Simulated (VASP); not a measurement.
Wanted: the native input for a VASP 6.6.1 run.

| Quantity | Value |
| --- | --- |
| Task | relaxation of cell and atoms |
| Functional | PBE |
| Potentials or basis | VASP PAW PBE potentials, release 64 (Li_sv, Sb) |
| Cutoff | 750 eV |
| k mesh | 5 × 5 × 5 |
| Occupations | fermi-dirac, width 0.01 eV |
| Spin | no spin polarisation |
| Target pressure | 20 GPa |
| Dipole correction | no |
| Further INCAR settings | ALGO = Normal; EDIFF = 1e-07; IBRION = 2; EDIFFG = -0.01; NSW = 60; ISIF = 3 |

The structure of LiSb3 lies in POSCAR:

```
LiSb3
1.0
    5.1100000000      0.0000000000      0.0000000000
    0.0000000000      5.1100000000      0.0000000000
    0.0000000000      0.0000000000      5.1100000000
Li Sb
1 3
Direct
    0.0000000000      0.0000000000      0.0000000000
    0.5000000000      0.0000000000      0.0000000000
    0.0000000000      0.0000000000      0.5000000000
    0.0000000000      0.5000000000      0.0000000000
```

The input as run:

INCAR

```
SYSTEM = LiSb3
ALGO = Normal
EDIFF = 1E-7
EDIFFG = -0.01
ENCUT = 750
GGA = PE
GGA_COMPAT = .FALSE.
IBRION = 2
ISIF = 3
ISMEAR = -1
LASPH = .TRUE.
LCHARG = .FALSE.
LREAL = .FALSE.
LWAVE = .FALSE.
NELM = 120
NELMIN = 4
NSW = 60
PREC = Accurate
PSTRESS = 200.0
SIGMA = 0.01
```

KPOINTS

```
k-points
0
G
  5 5 5
  0 0 0
```

Potentials or basis: VASP PAW PBE potentials, release 64 (Li_sv, Sb).

Command:

```console
$ cat potpaw_PBE.64/Li_sv/POTCAR potpaw_PBE.64/Sb/POTCAR > POTCAR
$ mpirun -np 1 vasp_std > vasp.out
```

Results of the run:

```json
{"Relaxed volume": "23.18 Å³/atom", "Relaxed cell": "a = 4.526 Å, b = 4.526 Å, c = 4.526 Å, α = 90.00°, β = 90.00°, γ = 90.00°", "Space group after relaxing (to 0.1 Å)": "Pm-3m (No. 221)", "Energy change on relaxing (the run minimises the enthalpy)": "+379.6 meV/atom", "Ionic steps": "5", "Pressure after relaxing": "20.0 GPa", "Band gap on the k mesh": "zero (bands 9 and 10 overlap by 2.95 eV)"}
```

Caveat: the cell is relaxed towards a set pressure, so the run minimises the enthalpy, not the energy; the volume moved by over 15 % at a fixed basis, so the end points are rough; spin-orbit coupling is left out, which moves the levels of the heavy elements.

It took 2.6 min on 1 thread of Intel Xeon 8481C (shared host), peak memory 0.35 GiB.
